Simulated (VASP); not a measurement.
AgO: single point with r2SCAN

Crystal: AgO.

```
Ag O
1.0
     0.00000    2.40800    2.52840
     2.40800    0.00000    2.52840
     2.40800    2.40800    0.00000
Ag O
1 1
Direct
  0.00000 0.00000 0.00000
  0.75000 0.75000 0.75000
```

This cell differs from its parent crystal: strain +0.000 along x and y, +0.050 along z.

```json
{
 "Program": "VASP 6.6.1",
 "Task": "single point",
 "Functional": "r2SCAN",
 "Potentials or basis": "VASP PAW PBE potentials, release 64 (Ag, O)",
 "Cutoff": "660 eV",
 "k mesh": "18 × 18 × 18",
 "Occupations": "gaussian, width 0.15 eV",
 "Spin": "no spin polarisation",
 "Dipole correction": "no",
 "Further INCAR settings": "ALGO = Normal; EDIFF = 1e-06; NBANDS = 16"
}
```

The pressure is 6.3 GPa and the band gap on the k mesh is zero (an odd number of electrons rules out a gap without spin polarisation).

Stress tensor (GPa, compression positive):
```
5.96 0.00 0.00
0.00 5.96 0.00
0.00 0.00 7.03
```

Levels at points of the mesh, in eV from the Fermi level:
| k point | band 5 | band 6 | band 7 | band 8 | band 9 | band 10 | band 11 | band 12 | band 13 | band 14 |
| --- | --- | --- | --- | --- | --- | --- | --- | --- | --- | --- |
| (0.00, 0.00, 0.00) | -3.29 | -3.15 | 0.67 | 0.76 | 0.90 | 0.90 | 14.70 | 14.72 | 14.72 | 19.00 |
| (0.50, 0.00, 0.00) | -3.05 | -3.03 | -2.78 | -0.07 | -0.02 | 5.93 | 7.37 | 14.15 | 14.90 | 16.61 |
| (0.50, 0.50, 0.00) | -3.43 | -2.88 | -2.00 | -1.39 | -1.39 | 6.47 | 8.99 | 12.30 | 14.46 | 14.46 |
| (0.50, 0.00, 0.50) | -3.27 | -2.91 | -1.73 | -1.52 | -1.26 | 6.48 | 9.78 | 11.70 | 13.65 | 14.34 |

Wall time 15 min on 1 thread of Intel Xeon 8259CL, on a shared host, peak memory 0.43 GiB.

Caveat: the cell differs from its parent crystal (strain +0.000 along x and y, +0.050 along z); the cell stands under pressure; the PAW data sets were made with another functional, which shifts forces and pressure a little; an odd number of electrons without spin polarisation forces a metal; a magnetic or distorted state may lie lower.
